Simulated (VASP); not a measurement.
C, 2 atoms in the cell. The cell holds a slab with vacuum, 2 atoms: a = 2.416 Å, b = 2.416 Å, c = 28.000 Å, α = 90.00°, β = 90.00°, γ = 120.00°.  This cell differs from its parent crystal: biaxial strain -0.020.

* Program: VASP 6.6.1
* Task: relaxation of the atoms
* Functional: PBE
* Dispersion: D3(BJ)
* Potentials or basis: VASP PAW PBE potentials, release 64 (C)
* Cutoff: 520 eV
* k mesh: 18 × 18 × 1
* Occupations: gaussian, width 0.1 eV
* Spin: no spin polarisation
* Dipole correction: yes
* Further INCAR settings: ALGO = Normal; EDIFF = 1e-07; IBRION = 2; EDIFFG = -0.01; NSW = 60

Potentials or basis: VASP PAW PBE potentials, release 64 (C).

Command:

```bash
$ cat potpaw_PBE.64/C/POTCAR > POTCAR
$ mpirun -np 1 vasp_std > vasp.out
```

Hardware: 1 thread of Intel(R) Xeon(R) Platinum 8259CL CPU @ 2.50GHz (Skylake/Cascade Lake), with other jobs on the host.

Problem. Estimate the wall time of this run.

Solution. Run time: 66 s on 1 thread of Intel(R) Xeon(R) Platinum 8259CL CPU @ 2.50GHz (Skylake/Cascade Lake), with other jobs on the host, peak memory 0.26 GiB. Counts: scf iterations 21, k points 37, ion steps 1.
